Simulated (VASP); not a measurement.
# CuNiAu in VASP: notebook

The runs below take CuNiAu through single point, with PBE.

Program: VASP 6.6.1. These are calculated values, not measurements. Logs are shortened: lines on timing, memory, paths and dates and some standing lists are left out, and cuts for length are marked.

### Step 1. The cell of the first run

The structure is trigonal, space group P3m1 (No. 156). The conventional cell has a = 2.746 Å, b = 2.746 Å, c = 6.341 Å, α = 90.00°, β = 90.00°, γ = 120.00°. Within 3.6 Å of Au (site symmetry 3m) lie 3 Ni at 2.71 Å and 3 Cu at 2.74 Å and 6 Au at 2.75 Å. Cu (site symmetry 3m) has 3 Ni at 2.48 Å and 3 Au at 2.74 Å and 6 Cu at 2.75 Å within 3.3 Å. Ni (site symmetry 3m) has 3 Cu at 2.48 Å and 3 Au at 2.71 Å and 6 Ni at 2.75 Å within 3.3 Å.

### Step 2. Single point, PBE, collinear spin, ferromagnetic start

The input, INCAR:

```
SYSTEM = CuNiAu
PREC = Accurate
ENCUT = 600
EDIFF = 1E-6
ISMEAR = 0
SIGMA = 0.1
LREAL = .False.
LASPH = .True.
NELM = 200
ALGO = Normal
ISIF = 2
LWAVE = .False.
LCHARG = .False.
ISPIN = 2
MAGMOM = 0 0.6 1
LORBIT = 11
LMAXMIX = 4
GGA = PE
NBANDS = 27
GGA_COMPAT = .False.
```

The input, KPOINTS:

```
regular mesh
0
Gamma
  13 13 5
  0 0 0
```

The input, POSCAR:

```
CuNiAu
1.0
    2.7458229106      0.0000000000      0.0000000000
   -1.3729114553      2.3779523948      0.0000000000
    0.0000000000      0.0000000000      6.3409791168
Au Cu Ni
1 1 1
Direct
    0.3333333333      0.6666666667      0.9978560000
    0.0000000000      0.0000000000      0.3509230000
    0.6666666667      0.3333333333      0.6512210000
```

Potentials or basis: VASP PAW PBE potentials, release 64 (Au, Cu, Ni).

Started as:

```
$ cat potpaw_PBE.64/Au/POTCAR potpaw_PBE.64/Cu/POTCAR potpaw_PBE.64/Ni/POTCAR > POTCAR
$ mpirun -np 1 vasp_std > vasp.out
```

OUTCAR:

```text
SYSTEM = CuNiAu
   PREC = Accurate
   ENCUT = 600
   EDIFF = 1E-6
   ISMEAR = 0
   LREAL = .False.
   LASPH = .True.
   NELM = 200
   ISIF = 2
   ISPIN = 2
   LORBIT = 11
   GGA = PE

 ion  position               nearest neighbor table
   1  0.333  0.667  0.998-   3 2.71   3 2.71   3 2.71   2 2.74   2 2.74   2 2.74
   2  0.000  0.000  0.351-   3 2.48   3 2.48   3 2.48   1 2.74   1 2.74   1 2.74
   3  0.667  0.333  0.651-   2 2.48   2 2.48   2 2.48   1 2.71   1 2.71   1 2.71

  LATTYP: Found a hexagonal cell.
 ALAT       =     2.7458229106
 C/A-ratio  =     2.3093183076

  Lattice vectors:

 A1 = (   2.7458229106,   0.0000000000,   0.0000000000)
 A2 = (  -1.3729114553,   2.3779523948,   0.0000000000)
 A3 = (   0.0000000000,   0.0000000000,   6.3409791168)

Analysis of symmetry for initial positions (statically):
=====================================================================
 Subroutine PRICEL returns:
 Original cell was already a primitive cell.

 Routine SETGRP: Setting up the symmetry group for a
 hexagonal supercell.

 Subroutine GETGRP returns: Found  6 space group operations
 (whereof  6 operations were pure point group operations)
 out of a pool of 24 trial point group operations.

The static configuration has the point symmetry C_3v.

Analysis of symmetry for dynamics (positions and initial velocities):
=====================================================================
 Subroutine PRICEL returns:
 Original cell was already a primitive cell.

 Routine SETGRP: Setting up the symmetry group for a
 hexagonal supercell.

 Subroutine GETGRP returns: Found  6 space group operations
 (whereof  6 operations were pure point group operations)
 out of a pool of 24 trial point group operations.

The dynamic configuration has the point symmetry C_3v.

Analysis of structural, dynamic, and magnetic symmetry:
=====================================================================
 Subroutine PRICEL returns:
 Original cell was already a primitive cell.

 Routine SETGRP: Setting up the symmetry group for a
 hexagonal supercell.

 Subroutine GETGRP returns: Found  6 space group operations
 (whereof  6 operations were pure point group operations)
 out of a pool of 24 trial point group operations.

The overall configuration has the point symmetry C_3v.

 Subroutine INISYM returns: Found  6 space group operations
 (whereof  6 operations are pure point group operations),
 and found     1 'primitive' translations

[... 113 lines left out ...]
   IALGO  =     38    algorithm
   IMIX   =      4    mixing-type and parameters
     AMIX     =   0.40;   BMIX     =  1.00
     AMIX_MAG =   1.60;   BMIX_MAG =  1.00
  volume/ion in A,a.u.               =      13.80        93.13
  Fermi-wavevector in a.u.,A,eV,Ry     =   1.502384  2.839093 30.710477  2.257156
  Thomas-Fermi vector in A             =   2.613631
   LORBIT       =     11    0 simple, 1 ext, 2 COOP (PROOUT), +10 PAW based schemes
   GGA     = PE    functional components
   LHFCALC =     F    Hartree Fock is set to
   AEXX    =    0.0000 exact exchange contribution
   IVDW    =     0    specifies the selected vdW correction
   LEPSILON=     F    determine dielectric tensor
   LRPA    =     F    only Hartree local field effects (RPA)
 spin polarized calculation
 Gauss-broadening in eV      SIGMA  =   0.10
  energy-cutoff  :      600.00
  volume of cell :       41.40
 maximum number of plane-waves:      1417
 NGX is ok and might be reduce to    24
   NGX = 11   NGY = 11   NGZ = 25

 number of electron      32.0000001 magnetization       0.1187459

 Free energy of the ion-electron system (eV)
  ---------------------------------------------------
  ext. energy  EPLUGINS =         0.00000000
  ---------------------------------------------------
  free energy    TOTEN  =       -12.08482715 eV

  energy without entropy =      -12.07386417  energy(sigma->0) =      -12.07934566

 E-fermi :   8.2502     XC(G=0): -12.6145

 val. band max:        8.2473888729   @ k =   0.2308   0.1538   0.4000
 cond. band min:       8.2543797617   @ k =  -0.1538   0.3846   0.4000
 fundamental gap:      0.0069908887
 Fermi energy:         8.2502300444

 spin component 1

 k-point     1 :       0.0000    0.0000    0.0000
  band No.  band energies     occupation
      1      -1.2535      1.00000
      2       1.1554      1.00000
      3       3.4265      1.00000
      4       3.4265      1.00000
      5       3.5641      1.00000
      6       4.6808      1.00000
[... 709 lines left out ...]
     26      28.7457      0.00000
     27      29.0015      0.00000

 [... further k-points ...]

 spin component 2

 k-point     1 :       0.0000    0.0000    0.0000
  band No.  band energies     occupation
      1      -1.2582      1.00000
      2       1.1497      1.00000
      3       3.4236      1.00000
      4       3.4236      1.00000
      5       3.5641      1.00000
      6       4.6772      1.00000
[... 709 lines left out ...]
     26      28.7480      0.00000
     27      28.9952      0.00000

 [... further k-points ...]
[... 5 lines left out ...]
  --------------------------------------------------------------------------------------
  -------------------------------------------------------------------------------------
  Total        0.2589690      0.2589690      0.3928417      0.0000000     -0.0000000      0.0000000
  in kB       10.0213547     10.0213547     15.2018404      0.0000000     -0.0000000      0.0000000
  external PRESSURE =      11.7481833 kB  Pullay stress =       0.0000000 kB

 VOLUME and BASIS-vectors are now :
 -----------------------------------------------------------------------------
  energy-cutoff  :      600.00
  volume of cell :       41.40
      direct lattice vectors                 reciprocal lattice vectors
     2.745822911  0.000000000  0.000000000     0.364189546  0.210264933  0.000000000
    -1.372911455  2.377952395  0.000000000     0.000000000  0.420529865  0.000000000
     0.000000000  0.000000000  6.340979117     0.000000000  0.000000000  0.157704352

 POSITION                                       TOTAL-FORCE (eV/Angst)
 -----------------------------------------------------------------------------------
     -0.00000      1.58530      6.32738        -0.000000      0.000000     -0.011771
      0.00000      0.00000      2.22520         0.000000      0.000000     -0.030213
      1.37291      0.79265      4.12938         0.000000      0.000000      0.041984
 -----------------------------------------------------------------------------------
    total drift:                               -0.000000     -0.000000      0.000124

  FREE ENERGIE OF THE ION-ELECTRON SYSTEM (eV)
  ---------------------------------------------------
  free  energy   TOTEN  =       -12.0848271451 eV

  energy  without entropy=      -12.0738641690  energy(sigma->0) =      -12.07934566

 total charge

# of ion       s       p       d       tot
------------------------------------------
    1        0.607   0.453   8.722   9.782
    2        0.413   0.325   9.183   9.921
    3        0.413   0.354   8.351   9.119
--------------------------------------------------
tot          1.433   1.132  26.257  28.823

 magnetization (x)

# of ion       s       p       d       tot
------------------------------------------
    1       -0.000  -0.002  -0.002  -0.004
    2       -0.001  -0.002   0.001  -0.003
    3       -0.001  -0.003   0.137   0.133
--------------------------------------------------
tot         -0.002  -0.007   0.136   0.127
```

It took 6.2 min on 1 thread of Oxide Virtual Turin-like, shared host; peak memory 0.33 GiB.

Results:

- Free energy: -12.0848 eV
- Pressure: 1.2 GPa
- Largest force: 0.042 eV/Å
- Net moment: 0.12 μB per cell
- Site moments: Au -0.00; Cu -0.00; Ni +0.13 μB
- Valence electrons inside the program's atomic spheres: Au 9.78; Cu 9.92; Ni 9.12

Forces in eV/Å, atoms in the order of the input:
```
Au   0.000  0.000 -0.012
Cu   0.000  0.000 -0.030
Ni   0.000  0.000  0.042
```

Caveat: spin-orbit coupling is left out, which moves the levels of the heavy elements.

### Step 3. Single point, PBE, collinear spin, ferromagnetic start

The input, INCAR:

```
SYSTEM = CuNiAu
  PREC = Accurate
  ENCUT = 600
  EDIFF = 1E-6
  ISMEAR = 1
  SIGMA = 0.1
  LREAL = .False.
  LASPH = .True.
  NELM = 200
  ALGO = Normal
  ISIF = 2
  LWAVE = .False.
  LCHARG = .False.
  ISPIN = 2
  MAGMOM = 0 0.6 1
  LORBIT = 11
  LMAXMIX = 4
  GGA = PE
  NBANDS = 27
  GGA_COMPAT = .False.
```

The input, KPOINTS:

```
Automatic mesh
0
Gamma
  8 8 3
  0 0 0
```

The input, POSCAR:

```
CuNiAu
1.0
    2.7458229106      0.0000000000      0.0000000000
   -1.3729114553      2.3779523948      0.0000000000
    0.0000000000      0.0000000000      6.3409791168
Au Cu Ni
1 1 1
Direct
    0.3471110000      0.6788470000      0.9921450000
    0.0014130000      0.0057930000      0.3545790000
    0.6656160000      0.3140840000      0.6548080000
```

Potentials or basis: VASP PAW PBE potentials, release 64 (Au, Cu, Ni).

Started as:

```
$ cat potpaw_PBE.64/Au/POTCAR potpaw_PBE.64/Cu/POTCAR potpaw_PBE.64/Ni/POTCAR > POTCAR
$ mpirun -np 1 vasp_std > vasp.out
```

Run time: 5.5 min. Hardware: 1 thread of Oxide Virtual Turin-like, shared host; peak memory 0.33 GiB.

The run converged. Its results:

| Property | Result |
| --- | --- |
| Free energy | -12.0576 eV |
| Pressure | 1.4 GPa |
| Largest force | 0.474 eV/Å |
| Net moment | 0.15 μB per cell |
| Site moments | Au -0.01; Cu -0.00; Ni +0.17 μB |
| Valence electrons inside the program's atomic spheres | Au 9.78; Cu 9.91; Ni 9.14 |

Forces in eV/Å, atoms in the order of the input:
```
Au  -0.013 -0.092  0.464
Cu   0.058 -0.066 -0.205
Ni  -0.044  0.158 -0.259
```

Stress tensor (GPa, compression positive):
```
 0.88 -0.09 -0.18
-0.09  0.78 -0.10
-0.18 -0.10  2.62
```

Levels at points of the mesh, in eV from the Fermi level:
Spin up:
| k point | band 13 | band 14 | band 15 | band 16 | band 17 | band 18 | band 19 | band 20 |
| --- | --- | --- | --- | --- | --- | --- | --- | --- |
| (0.00, 0.00, 0.00) | -1.91 | -1.32 | -1.07 | -1.07 | -0.44 | -0.44 | 9.28 | 10.51 |
| (0.50, 0.00, 0.00) | -0.70 | -0.39 | -0.13 | 0.68 | 1.37 | 1.83 | 4.82 | 5.37 |
| (0.00, 0.50, 0.00) | -0.73 | -0.38 | -0.13 | 0.82 | 1.28 | 1.86 | 4.63 | 5.54 |
| (0.50, 0.50, 0.00) | -0.71 | -0.39 | -0.13 | 0.70 | 1.37 | 1.79 | 4.77 | 5.39 |
Spin down:
```csv
k point,band 14,band 15,band 16,band 17,band 18,band 19
"(0.00, 0.00, 0.00)",-1.21,-0.88,-0.88,-0.31,-0.30,9.28
"(0.50, 0.00, 0.00)",-0.27,0.11,0.71,1.43,1.82,4.83
"(0.00, 0.50, 0.00)",-0.27,0.11,0.85,1.32,1.86,4.64
"(0.50, 0.50, 0.00)",-0.28,0.10,0.73,1.43,1.78,4.78
```

Caveat: spin-orbit coupling is left out, which moves the levels of the heavy elements.
